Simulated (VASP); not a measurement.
# Ge (I4/mmm) in VASP: single point with PBE

Aim: the single point of Ge with PBE.

Program: VASP 6.6.1. These are calculated values, not measurements. Logs are shortened: lines on timing, memory, paths and dates and some standing lists are left out, and cuts for length are marked.

## 1. The cell of the first run

Symmetry: I4/mmm, No. 139, tetragonal system. The conventional cell has a = 3.217 Å, b = 3.217 Å, c = 3.746 Å, α = 90.00°, β = 90.00°, γ = 90.00°. Within 3.9 Å of Ge (site symmetry 4/mmm) lie 14 Ge at 2.95 to 3.75 Å.

## 2. Single point, PBE

INCAR

```
  PREC = Accurate
  ENCUT = 500
  EDIFF = 1E-6
  ISMEAR = 0
  SIGMA = 0.03
  LREAL = F
  LASPH = T
  NELM = 120
  ALGO = Normal
  ISIF = 2
  LWAVE = F
  LCHARG = F
  GGA = PE
  NBANDS = 13
  GGA_COMPAT = F
```

KPOINTS

```
regular mesh
0
Gamma
  12 12 12
```

POSCAR

```
Ge
1.0
   -1.6084200000      1.6084200000      1.8731800000
    1.6084200000     -1.6084200000      1.8731800000
    1.6084200000      1.6084200000     -1.8731800000
Ge
1
Direct
    0.5000000000      0.5000000000      0.0000000000
```

Potentials or basis: VASP PAW PBE potentials, release 64 (Ge_d).

Command:

```sh
$ cat potpaw_PBE.64/Ge_d/POTCAR > POTCAR
$ mpirun -np 1 vasp_std > vasp.out
```

OUTCAR:

```text
PREC = Accurate
   ENCUT = 500
   EDIFF = 1E-6
   ISMEAR = 0
   LREAL = F
   LASPH = T
   NELM = 120
   ISIF = 2
   GGA = PE

 ion  position               nearest neighbor table
   1  0.500  0.500  0.000-

  LATTYP: Found a body centered tetragonal cell.
 ALAT       =     3.2168400000
 C/A-ratio  =     1.1646087465

  Lattice vectors:

 A1 = (  -1.6084200000,   1.6084200000,   1.8731800000)
 A2 = (   1.6084200000,  -1.6084200000,   1.8731800000)
 A3 = (   1.6084200000,   1.6084200000,  -1.8731800000)

Analysis of symmetry for initial positions (statically):
=====================================================================
 Subroutine PRICEL returns:
 Original cell was already a primitive cell.

 Routine SETGRP: Setting up the symmetry group for a
 body centered tetragonal supercell.

 Subroutine GETGRP returns: Found 16 space group operations
 (whereof 16 operations were pure point group operations)
 out of a pool of 16 trial point group operations.

The static configuration has the point symmetry D_4h.

Analysis of symmetry for dynamics (positions and initial velocities):
=====================================================================
 Subroutine PRICEL returns:
 Original cell was already a primitive cell.

 Routine SETGRP: Setting up the symmetry group for a
 body centered tetragonal supercell.

 Subroutine GETGRP returns: Found 16 space group operations
 (whereof 16 operations were pure point group operations)
 out of a pool of 16 trial point group operations.

The dynamic configuration has the point symmetry D_4h.

 Subroutine INISYM returns: Found 16 space group operations
 (whereof 16 operations are pure point group operations),
 and found     1 'primitive' translations

----------------------------------------------------------------------------------------

                                     Primitive cell

  volume of cell :      19.3838

  direct lattice vectors                    reciprocal lattice vectors
    -1.608420000  1.608420000  1.873180000     0.000000000  0.310864078  0.266925763
     1.608420000 -1.608420000  1.873180000     0.310864078  0.000000000  0.266925763
     1.608420000  1.608420000 -1.873180000     0.310864078  0.310864078  0.000000000

  length of vectors
     2.946664743  2.946664743  2.946664743     0.409738743  0.409738743  0.439628195

  position of ions in fractional coordinates (direct lattice)
     0.500000000  0.500000000  0.000000000

  ion indices of the primitive-cell ions
   primitive index   ion index
                 1           1

----------------------------------------------------------------------------------------

 KPOINTS: regular mesh

Automatic generation of k-mesh.
 Grid dimensions read from file:
 generate k-points for:   12   12   12

 Generating k-lattice:

  Cartesian coordinates                     Fractional coordinates (reciprocal lattice)
     0.000000000  0.025905340  0.022243814     0.083333333  0.000000000  0.000000000
     0.025905340  0.000000000  0.022243814     0.000000000  0.083333333  0.000000000
     0.025905340  0.025905340  0.000000000     0.000000000  0.000000000  0.083333333

  Length of vectors
     0.034144895  0.034144895  0.036635683

  Shift w.r.t. Gamma in fractional coordinates (k-lattice)
     0.000000000  0.000000000  0.000000000

 Subroutine IBZKPT returns following result:
 ===========================================

 Found    163 irreducible k-points:

 Following reciprocal coordinates:
            Coordinates               Weight
  0.000000  0.000000  0.000000      1.000000
  0.083333  0.000000 -0.000000      8.000000
  0.166667  0.000000  0.000000      8.000000
  0.250000 -0.000000  0.000000      8.000000
  0.333333 -0.000000  0.000000      8.000000
  0.416667 -0.000000  0.000000      8.000000
[... 16 lines left out ...]
  0.500000  0.166667  0.000000     16.000000
 -0.416667  0.166667 -0.000000     16.000000
 [... further k-points ...]
   k-points           NKPTS =    163   k-points in BZ     NKDIM =    163   number of bands    NBANDS=     13
   number of dos      NEDOS =    301   number of ions     NIONS =      1
   total plane-waves  NPLWV =  13824
   dimension x,y,z NGX =    24 NGY =   24 NGZ =   24
   dimension x,y,z NGXF=    48 NGYF=   48 NGZF=   48
   ions per type =               1
   NGX,Y,Z   is equivalent  to a cutoff of  13.54, 13.54, 13.54 a.u.
   NGXF,Y,Z  is equivalent  to a cutoff of  27.08, 27.08, 27.08 a.u.
 SYSTEM =  unknown system
   PREC   = accura    normal or accurate (medium, high low for compatibility)
   ISTART =      0    job   : 0-new  1-cont  2-samecut
   ICHARG =      2    charge: 1-file 2-atom 10-const
   ISPIN  =      1    spin polarized calculation?
   LNONCOLLINEAR =      F non collinear calculations
   LSORBIT =      F    spin-orbit coupling
   LASPH  =      T    aspherical Exc in radial PAW
   ENCUT  =  500.0 eV  36.75 Ry    6.06 a.u.   5.37  5.37  5.37*2*pi/ulx,y,z
   NELM   =    120;   NELMIN=  2; NELMDL= -5     # of ELM steps
   EDIFF  = 0.1E-05   stopping-criterion for ELM
   LREAL  =      F    real-space projection
   EDIFFG = 0.1E-04   stopping-criterion for IOM
   NSW    =      0    number of steps for IOM
   IBRION =     -1    ionic relax: 0-MD 1-quasi-New 2-CG
   NFREE  =      0    steps in history (QN), initial steepest desc. (CG)
   ISIF   =      2    stress and relaxation
   ISYM   =      2    0-nonsym 1-usesym 2-fastsym
   POTIM  = 0.5000    time-step for ionic-motion
   TEBEG  =    0.0;   TEEND  =   0.0 temperature during run
   PSTRESS=    0.0 pullay stress
   NELECT =      14.0000    total number of electrons
   NUPDOWN=      -1.0000    fix difference up-down
   EMIN   =  10.00;   EMAX   =-10.00  energy-range for DOS
   EFERMI =   0.00;   METHOD = LEGACY
   ISMEAR =     0;   SIGMA  =   0.03  broadening in eV -4-tet -1-fermi 0-gaus
   EFERMI_NEDOS =   21; number of points for ismear=-14 and -15
   IALGO  =     38    algorithm
   IMIX   =      4    mixing-type and parameters
     AMIX     =   0.40;   BMIX     =  1.00
     AMIX_MAG =   1.60;   BMIX_MAG =  1.00
  volume/ion in A,a.u.               =      19.38       130.81
  Fermi-wavevector in a.u.,A,eV,Ry     =   1.468829  2.775685 29.354024  2.157460
  Thomas-Fermi vector in A             =   2.584280
   LORBIT       =      0    0 simple, 1 ext, 2 COOP (PROOUT), +10 PAW based schemes
   GGA     = PE    functional components
   LHFCALC =     F    Hartree Fock is set to
   AEXX    =    0.0000 exact exchange contribution
   IVDW    =     0    specifies the selected vdW correction
   LEPSILON=     F    determine dielectric tensor
   LRPA    =     F    only Hartree local field effects (RPA)
 non-spin polarized calculation
 Gauss-broadening in eV      SIGMA  =   0.03
  energy-cutoff  :      500.00
  volume of cell :       19.38
 maximum number of plane-waves:       515
 NGX is ok and might be reduce to    24

 number of electron      13.9999999 magnetization

 Free energy of the ion-electron system (eV)
  ---------------------------------------------------
  ext. energy  EPLUGINS =         0.00000000
  ---------------------------------------------------
  free energy    TOTEN  =        -4.18340784 eV

  energy without entropy =       -4.18327511  energy(sigma->0) =       -4.18334147

 E-fermi :   6.6012     XC(G=0): -11.1611

 val. band max:        6.5938787980   @ k =  -0.3333   0.3333   0.1667
 cond. band min:       6.6235354539   @ k =   0.3333   0.3333   0.1667
 fundamental gap:      0.0296566559
 Fermi energy:         6.6012064421

 k-point     1 :       0.0000    0.0000    0.0000
  band No.  band energies     occupation
      1     -18.2213      2.00000
      2     -18.2213      2.00000
      3     -18.2029      2.00000
      4     -18.1694      2.00000
      5     -18.1321      2.00000
      6      -6.4374      2.00000
      7      15.1095      0.00000
      8      15.4108      0.00000
      9      15.4108      0.00000
     10      20.4283      0.00000
     11      20.4283      0.00000
     12      21.8064      0.00000
     13      22.0379      0.00000

 k-point     2 :       0.0833    0.0000   -0.0000
  band No.  band energies     occupation
      1     -18.2187      2.00000
      2     -18.2185      2.00000
      3     -18.2000      2.00000
      4     -18.1697      2.00000
      5     -18.1335      2.00000
      6      -6.2649      2.00000
      7      13.7555      0.00000
      8      14.9264      0.00000
      9      15.1394      0.00000
     10      19.8220      0.00000
     11      20.6844      0.00000
     12      21.4796      0.00000
     13      22.8692      0.00000

 k-point     3 :       0.1667    0.0000    0.0000
  band No.  band energies     occupation
      1     -18.2186      2.00000
      2     -18.2126      2.00000
      3     -18.1843      2.00000
      4     -18.1701      2.00000
      5     -18.1370      2.00000
      6      -5.7478      2.00000
      7      10.8616      0.00000
      8      13.9556      0.00000
      9      14.8415      0.00000
     10      18.9189      0.00000
     11      19.9326      0.00000
     12      21.6603      0.00000
     13      22.6063      0.00000

 k-point     4 :       0.2500   -0.0000    0.0000
  band No.  band energies     occupation
      1     -18.2234      2.00000
      2     -18.2077      2.00000
      3     -18.1696      2.00000
      4     -18.1580      2.00000
      5     -18.1398      2.00000
      6      -4.8894      2.00000
      7       7.8400      0.00000
      8      13.0041      0.00000
      9      14.4795      0.00000
     10      18.1408      0.00000
     11      18.8174      0.00000
     12      21.1639      0.00000
     13      23.7715      0.00000

 k-point     5 :       0.3333   -0.0000    0.0000
  band No.  band energies     occupation
      1     -18.2291      2.00000
      2     -18.2076      2.00000
      3     -18.1683      2.00000
      4     -18.1392      2.00000
      5     -18.1305      2.00000
      6      -3.7043      2.00000
      7       5.0279      2.00000
      8      12.2598      0.00000
      9      14.1554      0.00000
     10      17.4696      0.00000
     11      17.9581      0.00000
     12      21.2270      0.00000
     13      25.1666      0.00000
[... 257 lines left out ...]
 k-point    22 :       0.4167    0.1667    0.0000
  band No.  band energies     occupation
      1     -18.2279      2.00000
      2     -18.1975      2.00000
      3     -18.1623      2.00000
      4     -18.1415      2.00000
      5     -18.1155      2.00000
      6      -0.7545      2.00000
      7       1.8367      2.00000
      8       8.1632      0.00000
      9      12.2153      0.00000
     10      18.1959      0.00000
     11      19.7517      0.00000
     12      23.1044      0.00000
     13      26.1498      0.00000

 k-point    23 :       0.5000    0.1667    0.0000
  band No.  band energies     occupation
      1     -18.2291      2.00000
      2     -18.1976      2.00000
      3     -18.1624      2.00000
      4     -18.1436      2.00000
      5     -18.1157      2.00000
      6      -1.5075      2.00000
      7       2.8008      2.00000
      8       8.5623      0.00000
      9      12.0155      0.00000
     10      17.6252      0.00000
     11      19.6208      0.00000
     12      23.0025      0.00000
     13      27.0547      0.00000

 k-point    24 :      -0.4167    0.1667   -0.0000
  band No.  band energies     occupation
      1     -18.2287      2.00000
      2     -18.2011      2.00000
      3     -18.1626      2.00000
      4     -18.1465      2.00000
      5     -18.1229      2.00000
      6      -2.9435      2.00000
      7       5.0640      2.00000
      8       9.3254      0.00000
      9      12.0694      0.00000
     10      17.0856      0.00000
     11      19.9425      0.00000
     12      22.9234      0.00000
     13      24.6328      0.00000

 [... further k-points ...]

------------------------ aborting loop because EDIFF is reached ----------------------------------------

  FORCE on cell =-STRESS in cart. coord.  units (eV):
  Direction    XX          YY          ZZ          XY          YZ          ZX
  --------------------------------------------------------------------------------------
  -------------------------------------------------------------------------------------
  Total        0.0421938      0.0421938      0.1567820      0.0000000      0.0000000      0.0000000
  in kB        3.4875531      3.4875531     12.9589033      0.0000000      0.0000000      0.0000000
  external PRESSURE =       6.6446698 kB  Pullay stress =       0.0000000 kB

 VOLUME and BASIS-vectors are now :
 -----------------------------------------------------------------------------
  energy-cutoff  :      500.00
  volume of cell :       19.38
      direct lattice vectors                 reciprocal lattice vectors
    -1.608420000  1.608420000  1.873180000     0.000000000  0.310864078  0.266925763
     1.608420000 -1.608420000  1.873180000     0.310864078  0.000000000  0.266925763
     1.608420000  1.608420000 -1.873180000     0.310864078  0.310864078  0.000000000

 POSITION                                       TOTAL-FORCE (eV/Angst)
 -----------------------------------------------------------------------------------
      0.00000      0.00000      1.87318         0.000000     -0.000000      0.000000
 -----------------------------------------------------------------------------------
    total drift:                               -0.000000      0.000000      0.000000

  FREE ENERGIE OF THE ION-ELECTRON SYSTEM (eV)
  ---------------------------------------------------
  free  energy   TOTEN  =        -4.1834078361 eV

  energy  without entropy=       -4.1832751062  energy(sigma->0) =       -4.18334147
```

It took 13 s on 1 thread of Intel Xeon 8481C, shared host; peak memory 0.16 GiB.

What came out:

- Free energy: -4.1834 eV
- Pressure: 0.7 GPa
- Band gap on the k mesh: zero (bands 7 and 8 overlap by 11.31 eV)

Levels at points of the mesh, in eV from the Fermi level:
| k point | band 5 | band 6 | band 7 | band 8 | band 9 | band 10 |
| --- | --- | --- | --- | --- | --- | --- |
| (0.00, 0.00, 0.00) | -24.73 | -13.04 | 8.51 | 8.81 | 8.81 | 13.83 |
| (0.50, 0.00, 0.00) | -24.70 | -7.81 | -5.40 | 5.03 | 7.26 | 10.25 |
| (0.50, 0.50, 0.00) | -24.69 | -6.74 | -4.86 | 3.08 | 4.57 | 7.67 |
| (0.50, 0.50, 0.50) | -24.70 | -3.62 | -2.49 | 0.68 | 0.68 | 4.42 |

The gap in the log of VASP goes by the Fermi energy; the results here count the filled bands.